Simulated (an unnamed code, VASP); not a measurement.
## KCdCO3F in VASP and in the unnamed code

```
CELL_PARAMETERS angstrom
5.13229 0.00000 0.00000
-2.56614 4.44469 0.00000
0.00000 0.00000 4.48843
ATOMIC_POSITIONS crystal
K 0.00000 0.00000 0.00000
Cd 0.66667 0.33333 0.50000
C 0.33333 0.66667 0.50000
O 0.18787 0.37574 0.50000
O 0.18787 0.81213 0.50000
O 0.62426 0.81213 0.50000
F 0.66667 0.33333 0.00000
```

Alike in both runs: functional PBE; k mesh 6 × 6 × 4; occupations gaussian, width 0.1 eV; no spin polarisation.

The unnamed code relaxed the structure, and its values are those at the end. VASP's run is a single point on that final structure, the one shown.

```csv
,VASP,unnamed code
version,VASP 6.6.1,unnamed code
potentials or method,"VASP PAW PBE potentials, release 64 (K_sv, Cd_sv_GW, C, O, F)","scalar-relativistic, plane waves, PAW"
plane-wave cutoff (eV),700,600
valence electrons in the cell,58,58
```

|  | VASP | unnamed code | unnamed code less VASP |
| --- | --- | --- | --- |
| gap on the k mesh at the Fermi level (eV) | 1.78 | 1.78 | +0.002 |
| least direct gap on the mesh (eV) | 1.78 | 1.78 | +0.002 |
| pressure (GPa) | 0.3 | 0.0 | -0.27 |
| rms of the force components (eV/Å) | 0.096 | 0.002 | -0.0940 |

The functional is the same, so the differences come from potentials, cutoffs and numerics.

Time and hardware:

|  | VASP | unnamed code |
| --- | --- | --- |
| wall time | not given | 48 s |
| run on | 1 core | 1 thread |
| processor | Intel Xeon Platinum 8488C (Sapphire Rapids) | Intel Xeon Platinum 8375C (Ice Lake) |
| launch command | `mpirun -np 1 vasp_std > vasp.out` | `dft run input.yaml --threads 1 --pin off --max-ram 3072MiB --backend cpu --events-out ev --progress --plain --runs-dir out` |

Each time is that of a single run on a shared host, so it is rough. The unnamed code's time covers its whole relaxation, of 5 steps. The unnamed code was a development build. These times show the scale of the cost.
